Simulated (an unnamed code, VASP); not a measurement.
## Fe: VASP beside the unnamed code

```
Fe
1.0
     2.21304    0.00000    0.00000
     0.00000    2.21304    0.00000
     0.00000    0.00000    2.21304
Fe
1
Direct
  0.00000 0.00000 0.00000
```

Alike in both runs: task single point; functional LDA; k mesh 14 × 14 × 14; occupations fermi-dirac, width 0.1 eV; non-collinear spin, spin-orbit coupling.

|  | VASP | unnamed code |
| --- | --- | --- |
| version | VASP 6.6.1 | unnamed code |
| potentials or method | VASP PAW LDA potentials, release 64 (Fe), cutoff 520 eV | plane waves (420 eV) with PAW, fully relativistic with spin-orbit coupling |
| valence electrons in the cell | 8 | 16 |

```tsv
	VASP	unnamed code	unnamed code less VASP
net moment per atom (μB)	0.00	0.00	0.000
```

LDA's correlation is that of Perdew and Zunger in VASP and of Perdew and Wang (1992) in the unnamed code. VASP's potentials hold 8 valence electrons a cell and the unnamed code's 16, so a difference there can come from the potentials and not from the codes.

Time and hardware:

- unnamed code: 2.3 s of wall time on 2 threads of an Arm Neoverse V1.

Each run was timed once on a host shared with other jobs, which can slow it. A run may also have computed things that aren't shown. The unnamed code was a development build. These times show the scale of the cost.
